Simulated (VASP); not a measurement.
Write the native input for VASP 6.6.1 that does the following.

```yaml
Task: single point
Functional: LDA
Potentials_or_basis: VASP PAW LDA potentials, release 64 (Al)
Cutoff: 400 eV
k_mesh: 15 × 15 × 1
Occupations: methfessel-paxton, width 0.1 eV
Spin: no spin polarisation
Dipole_correction: yes
Further_INCAR_settings: ALGO = Normal; EDIFF = 1e-06; NBANDS = 14; NELMDL = -8
```

The structure of Al lies in POSCAR:

```
Al
1.0
    2.9498908939      0.0000000286      0.0000000000
   -1.4749454717      2.5546804382      0.0000000000
    0.0000000000      0.0000000000     28.5033807078
Al
4
Direct
    0.0000000000      0.0000000000      0.5487040335
    0.6666666667      0.3333333333      0.6247601970
    0.3333333333      0.6666666667      0.7004469280
    0.0000000000      0.0000000000      0.7775500076
```

These files were run (other wordings do the same):

INCAR

```
PREC     = Accurate       # precision mode
ENCUT    = 400            # plane-wave cutoff, eV
EDIFF    = 1E-6           # SCF threshold, eV
ISMEAR   = 1              # smearing method
SIGMA    = 0.1            # smearing width, eV
LREAL    = F              # projectors in reciprocal space
LASPH    = T              # aspherical terms in the spheres
NELM     = 120            # most SCF steps
ALGO     = Normal         # electronic algorithm
ISIF     = 2              # what is computed and relaxed
LWAVE    = F              # write WAVECAR
LCHARG   = F              # write CHGCAR
LDIPOL   = T            
IDIPOL   = 3            
DIPOL    = 0.5 0.5 0.663
NBANDS   = 14             # bands
GGA_COMPAT= F            
NELMDL   = -8
```

KPOINTS

```
Automatic mesh
0
Gamma
  15 15 1
```

Potentials or basis: VASP PAW LDA potentials, release 64 (Al).

Run with:

```bash
$ cat potpaw_LDA.64/Al/POTCAR > POTCAR
$ mpirun -np 1 vasp_std > vasp.out
```

It gave:

```
Largest force          : 0.210 eV/Å
Band gap on the k mesh : zero (bands 6 and 7 overlap by 2.20 eV)
```

It took 67 s on 1 thread of Intel Xeon 8481C, on a shared host, peak memory 0.22 GiB.
